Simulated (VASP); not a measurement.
# SnO (Pm) in VASP: a series of runs

The runs below take SnO through single point, with PBE.

Program: VASP 6.6.1. These are calculated values, not measurements. Logs are shortened: lines on timing, memory, paths and dates and some standing lists are left out, and cuts for length are marked.

## (1) The cell of the first run

Symmetry: Pm, No. 6, monoclinic system. The conventional cell has a = 3.802 Å, b = 3.802 Å, c = 4.836 Å, α = 90.00°, β = 90.00°, γ = 90.00°. Within 2.9 Å of Sn (site symmetry m) lie 4 O at 2.18 to 2.32 Å. Within 2.8 Å of Sn (site symmetry m) lie 4 O at 2.12 to 2.27 Å. O (site symmetry m) has 4 Sn at 2.18 to 2.32 Å and 4 O at 2.69 Å within 2.9 Å. Within 2.8 Å of O (site symmetry m) lie 4 Sn at 2.12 to 2.27 Å and 4 O at 2.69 Å.

## (2) Single point, PBE

Contents of INCAR:

```
PREC = Accurate
ENCUT = 520
EDIFF = 1E-6
ISMEAR = 0
SIGMA = 0.15
LREAL = False
LASPH = True
NELM = 80
ALGO = Fast
ISIF = 2
LWAVE = False
LCHARG = False
GGA = PE
NBANDS = 28
```

Contents of KPOINTS:

```
regular mesh
0
Gamma
  12 12 10
```

Contents of POSCAR:

```
SnO
1.0
    3.8020000000      0.0000000000      0.0000000000
    0.0000000000      3.8020000000      0.0000000000
    0.0000000000      0.0000000000      4.8360000000
Sn O
2 2
Direct
    0.0000000000      0.5224867333      0.2492261718
    0.5000000000      0.0224867333      0.7722261718
    0.0000000000      0.0000000000      0.0000000000
    0.5000000000      0.5000000000      0.0000000000
```

Potentials or basis: VASP PAW PBE potentials, release 64 (Sn_d, O).

On the command line:

```console
$ cat potpaw_PBE.64/Sn_d/POTCAR potpaw_PBE.64/O/POTCAR > POTCAR
$ mpirun -np 1 vasp_std > vasp.out
```

OUTCAR:

```text
PREC = Accurate
   ENCUT = 520
   EDIFF = 1E-6
   ISMEAR = 0
   LREAL = False
   LASPH = True
   NELM = 80
   ISIF = 2
   GGA = PE

 ion  position               nearest neighbor table
   1  0.000  0.522  0.249-   3 2.18   4 2.25   4 2.25   3 2.32   2 3.54   2 3.54   2 3.54   2 3.54
                             2 3.69   2 3.69   2 3.69   2 3.69
   2  0.500  0.022  0.772-   4 2.12   3 2.20   3 2.20   4 2.27   1 3.54   1 3.54   1 3.54   1 3.54
                             1 3.69   1 3.69   1 3.69   1 3.69
   3  0.000  0.000  0.000-   1 2.18   2 2.20   2 2.20   1 2.32
   4  0.500  0.500  0.000-   2 2.12   1 2.25   1 2.25   2 2.27

  LATTYP: Found a simple tetragonal cell.
 ALAT       =     3.8020000000
 C/A-ratio  =     1.2719621252

  Lattice vectors:

 A1 = (   3.8020000000,   0.0000000000,   0.0000000000)
 A2 = (   0.0000000000,   3.8020000000,   0.0000000000)
 A3 = (   0.0000000000,   0.0000000000,   4.8360000000)

Analysis of symmetry for initial positions (statically):
=====================================================================
 Subroutine PRICEL returns:
 Original cell was already a primitive cell.

 Routine SETGRP: Setting up the symmetry group for a
 simple tetragonal supercell.

 Subroutine GETGRP returns: Found  2 space group operations
 (whereof  2 operations were pure point group operations)
 out of a pool of 16 trial point group operations.

The static configuration has the point symmetry C_1h.

Analysis of symmetry for dynamics (positions and initial velocities):
=====================================================================
 Subroutine PRICEL returns:
 Original cell was already a primitive cell.

 Routine SETGRP: Setting up the symmetry group for a
 simple tetragonal supercell.

 Subroutine GETGRP returns: Found  2 space group operations
 (whereof  2 operations were pure point group operations)
 out of a pool of 16 trial point group operations.

The dynamic configuration has the point symmetry C_1h.

 Subroutine INISYM returns: Found  2 space group operations
 (whereof  2 operations are pure point group operations),
 and found     1 'primitive' translations

----------------------------------------------------------------------------------------

                                     Primitive cell

  volume of cell :      69.9054

  direct lattice vectors                    reciprocal lattice vectors
     3.802000000  0.000000000  0.000000000     0.263019463  0.000000000  0.000000000
     0.000000000  3.802000000  0.000000000     0.000000000  0.263019463  0.000000000
     0.000000000  0.000000000  4.836000000     0.000000000  0.000000000  0.206782465

  length of vectors
     3.802000000  3.802000000  4.836000000     0.263019463  0.263019463  0.206782465

  position of ions in fractional coordinates (direct lattice)
     0.000000000  0.522486733  0.249226172
     0.500000000  0.022486733  0.772226172
     0.000000000  0.000000000  0.000000000
     0.500000000  0.500000000  0.000000000

  ion indices of the primitive-cell ions
   primitive index   ion index
                 1           1
                 2           2
                 3           3
                 4           4

----------------------------------------------------------------------------------------

 KPOINTS: regular mesh

Automatic generation of k-mesh.
 Grid dimensions read from file:
 generate k-points for:   12   12   10

 Generating k-lattice:

  Cartesian coordinates                     Fractional coordinates (reciprocal lattice)
     0.021918289  0.000000000  0.000000000     0.083333333  0.000000000  0.000000000
     0.000000000  0.021918289  0.000000000     0.000000000  0.083333333  0.000000000
     0.000000000  0.000000000  0.020678246     0.000000000  0.000000000  0.100000000

  Length of vectors
     0.021918289  0.021918289  0.020678246

  Shift w.r.t. Gamma in fractional coordinates (k-lattice)
     0.000000000  0.000000000  0.000000000

 Subroutine IBZKPT returns following result:
 ===========================================

 Found    434 irreducible k-points:

 Following reciprocal coordinates:
            Coordinates               Weight
  0.000000  0.000000  0.000000      1.000000
  0.083333  0.000000  0.000000      2.000000
  0.000000  0.083333  0.000000      2.000000
  0.166667  0.000000  0.000000      2.000000
  0.000000  0.166667  0.000000      2.000000
  0.250000  0.000000  0.000000      2.000000
[... 16 lines left out ...]
  0.500000  0.083333  0.000000      2.000000
 -0.083333  0.500000  0.000000      2.000000
 [... further k-points ...]
   k-points           NKPTS =    434   k-points in BZ     NKDIM =    434   number of bands    NBANDS=     28
   number of dos      NEDOS =    301   number of ions     NIONS =      4
   total plane-waves  NPLWV =  28224
   dimension x,y,z NGX =    28 NGY =   28 NGZ =   36
   dimension x,y,z NGXF=    56 NGYF=   56 NGZF=   72
   ions per type =               2   2
   NGX,Y,Z   is equivalent  to a cutoff of  12.24, 12.24, 12.38 a.u.
   NGXF,Y,Z  is equivalent  to a cutoff of  24.49, 24.49, 24.75 a.u.
 SYSTEM =  unknown system
   PREC   = accura    normal or accurate (medium, high low for compatibility)
   ISTART =      0    job   : 0-new  1-cont  2-samecut
   ICHARG =      2    charge: 1-file 2-atom 10-const
   ISPIN  =      1    spin polarized calculation?
   LNONCOLLINEAR =      F non collinear calculations
   LSORBIT =      F    spin-orbit coupling
   LASPH  =      T    aspherical Exc in radial PAW
   ENCUT  =  520.0 eV  38.22 Ry    6.18 a.u.   7.07  7.07  8.99*2*pi/ulx,y,z
   NELM   =     80;   NELMIN=  2; NELMDL= -5     # of ELM steps
   EDIFF  = 0.1E-05   stopping-criterion for ELM
   LREAL  =      F    real-space projection
   EDIFFG = 0.1E-04   stopping-criterion for IOM
   NSW    =      0    number of steps for IOM
   IBRION =     -1    ionic relax: 0-MD 1-quasi-New 2-CG
   NFREE  =      0    steps in history (QN), initial steepest desc. (CG)
   ISIF   =      2    stress and relaxation
   ISYM   =      2    0-nonsym 1-usesym 2-fastsym
   POTIM  = 0.5000    time-step for ionic-motion
   TEBEG  =    0.0;   TEEND  =   0.0 temperature during run
   PSTRESS=    0.0 pullay stress
   NELECT =      40.0000    total number of electrons
   NUPDOWN=      -1.0000    fix difference up-down
   EMIN   =  10.00;   EMAX   =-10.00  energy-range for DOS
   EFERMI =   0.00;   METHOD = LEGACY
   ISMEAR =     0;   SIGMA  =   0.15  broadening in eV -4-tet -1-fermi 0-gaus
   EFERMI_NEDOS =   21; number of points for ismear=-14 and -15
   IALGO  =     68    algorithm
   IMIX   =      4    mixing-type and parameters
     AMIX     =   0.40;   BMIX     =  1.00
     AMIX_MAG =   1.60;   BMIX_MAG =  1.00
  volume/ion in A,a.u.               =      17.48       117.94
  Fermi-wavevector in a.u.,A,eV,Ry     =   1.359121  2.568365 25.132801  1.847209
  Thomas-Fermi vector in A             =   2.485896
   LORBIT       =      0    0 simple, 1 ext, 2 COOP (PROOUT), +10 PAW based schemes
   GGA     = PE    functional components
   LHFCALC =     F    Hartree Fock is set to
   AEXX    =    0.0000 exact exchange contribution
   IVDW    =     0    specifies the selected vdW correction
   LEPSILON=     F    determine dielectric tensor
   LRPA    =     F    only Hartree local field effects (RPA)
 non-spin polarized calculation
 RMM-DIIS sequential band-by-band and
 Gauss-broadening in eV      SIGMA  =   0.15
  energy-cutoff  :      520.00
  volume of cell :       69.91
 maximum number of plane-waves:      1904
   NGX = 15   NGY = 15   NGZ = 17

 number of electron      39.9999992 magnetization

 Free energy of the ion-electron system (eV)
  ---------------------------------------------------
  ext. energy  EPLUGINS =         0.00000000
  ---------------------------------------------------
  free energy    TOTEN  =       -22.61959912 eV

  energy without entropy =      -22.61856768  energy(sigma->0) =      -22.61908340

 E-fermi :   7.3352     XC(G=0): -10.2680

 val. band max:        7.2660202950   @ k =   0.5000   0.5000   0.0000
 cond. band min:       7.4151370741   @ k =   0.5000   0.5000   0.1000
 fundamental gap:      0.1491167791
 Fermi energy:         7.3351885868

 k-point     1 :       0.0000    0.0000    0.0000
  band No.  band energies     occupation
      1     -14.8442      2.00000
      2     -14.4147      2.00000
      3     -14.4105      2.00000
      4     -14.3907      2.00000
      5     -14.3792      2.00000
      6     -14.3586      2.00000
[... 20 lines left out ...]
     27      13.9394      0.00000
     28      14.3522      0.00000

 k-point     2 :       0.0833    0.0000    0.0000
  band No.  band energies     occupation
      1     -14.8404      2.00000
      2     -14.4173      2.00000
      3     -14.4115      2.00000
      4     -14.3882      2.00000
      5     -14.3792      2.00000
      6     -14.3566      2.00000
[... 20 lines left out ...]
     27      14.0765      0.00000
     28      14.9484      0.00000

 k-point     3 :       0.0000    0.0833    0.0000
  band No.  band energies     occupation
      1     -14.8403      2.00000
      2     -14.4178      2.00000
      3     -14.4096      2.00000
      4     -14.3879      2.00000
      5     -14.3794      2.00000
      6     -14.3568      2.00000
[... 20 lines left out ...]
     27      14.0777      0.00000
     28      14.9578      0.00000

 k-point     4 :       0.1667    0.0000    0.0000
  band No.  band energies     occupation
      1     -14.8295      2.00000
      2     -14.4452      2.00000
      3     -14.4077      2.00000
      4     -14.3861      2.00000
      5     -14.3766      2.00000
      6     -14.3509      2.00000
[... 578 lines left out ...]
     27      15.4213      0.00000
     28      16.0228      0.00000

 k-point    23 :       0.5000    0.0833    0.0000
  band No.  band energies     occupation
      1     -14.7287      2.00000
      2     -14.7059      2.00000
      3     -14.3976      2.00000
      4     -14.3948      2.00000
      5     -14.3480      2.00000
      6     -14.3443      2.00000
[... 20 lines left out ...]
     27      15.6310      0.00000
     28      15.7409      0.00000

 k-point    24 :      -0.0833    0.5000    0.0000
  band No.  band energies     occupation
      1     -14.7247      2.00000
      2     -14.7062      2.00000
      3     -14.4090      2.00000
      4     -14.3872      2.00000
      5     -14.3562      2.00000
      6     -14.3373      2.00000
[... 20 lines left out ...]
     27      15.6277      0.00000
     28      15.7379      0.00000

 [... further k-points ...]

------------------------ aborting loop because EDIFF is reached ----------------------------------------

  FORCE on cell =-STRESS in cart. coord.  units (eV):
  Direction    XX          YY          ZZ          XY          YZ          ZX
  --------------------------------------------------------------------------------------
  -------------------------------------------------------------------------------------
  Total        2.1320823      2.5152889      1.6954469      0.0000000      0.1244324      0.0000000
  in kB       48.8656887     57.6484913     38.8583408      0.0000000      2.8518959      0.0000000
  external PRESSURE =      48.4575069 kB  Pullay stress =       0.0000000 kB

 VOLUME and BASIS-vectors are now :
 -----------------------------------------------------------------------------
  energy-cutoff  :      520.00
  volume of cell :       69.91
      direct lattice vectors                 reciprocal lattice vectors
     3.802000000  0.000000000  0.000000000     0.263019463  0.000000000  0.000000000
     0.000000000  3.802000000  0.000000000     0.000000000  0.263019463  0.000000000
     0.000000000  0.000000000  4.836000000     0.000000000  0.000000000  0.206782465

 POSITION                                       TOTAL-FORCE (eV/Angst)
 -----------------------------------------------------------------------------------
      0.00000      1.98649      1.20526         0.000000     -0.285500      0.131645
      1.90100      0.08549      3.73449         0.000000     -0.447245     -0.906059
      0.00000      0.00000      0.00000         0.000000      0.271979      0.309152
      1.90100      1.90100      0.00000         0.000000      0.460766      0.465262
 -----------------------------------------------------------------------------------
    total drift:                                0.000000      0.000399      0.000209

  FREE ENERGIE OF THE ION-ELECTRON SYSTEM (eV)
  ---------------------------------------------------
  free  energy   TOTEN  =       -22.6195991200 eV

  energy  without entropy=      -22.6185676830  energy(sigma->0) =      -22.61908340
```

Wall time 16 min (1 thread of AMD EPYC 9755, shared host); peak memory 0.66 GiB.

What came out:

| Quantity | Value |
| --- | --- |
| Free energy | -22.6196 eV |
| Pressure | 4.8 GPa |
| Largest force | 1.010 eV/Å |
| Band gap on the k mesh | 0.03 eV (least direct gap 1.82 eV) |

Forces in eV/Å, atoms in the order of the input:
```
Sn   0.000 -0.285  0.132
Sn   0.000 -0.447 -0.906
O    0.000  0.272  0.309
O    0.000  0.461  0.465
```

Caveat: the cell differs from its parent crystal (all Sn atoms moved -0.100 Å, as atom 1 towards its neighbour atom 3 (O) at 2.224 Å); the cell stands under pressure; the smearing spreads over this small gap; semilocal functionals underestimate gaps, and a narrow one can read as zero; spin-orbit coupling is left out, which moves the levels of the heavy elements; forces of over 1 eV/Å act on the atoms, so gaps and moduli don't describe the material at rest.

[end of part 1 of 2]

The gap in the log of VASP goes by the Fermi energy; the results here count the filled bands.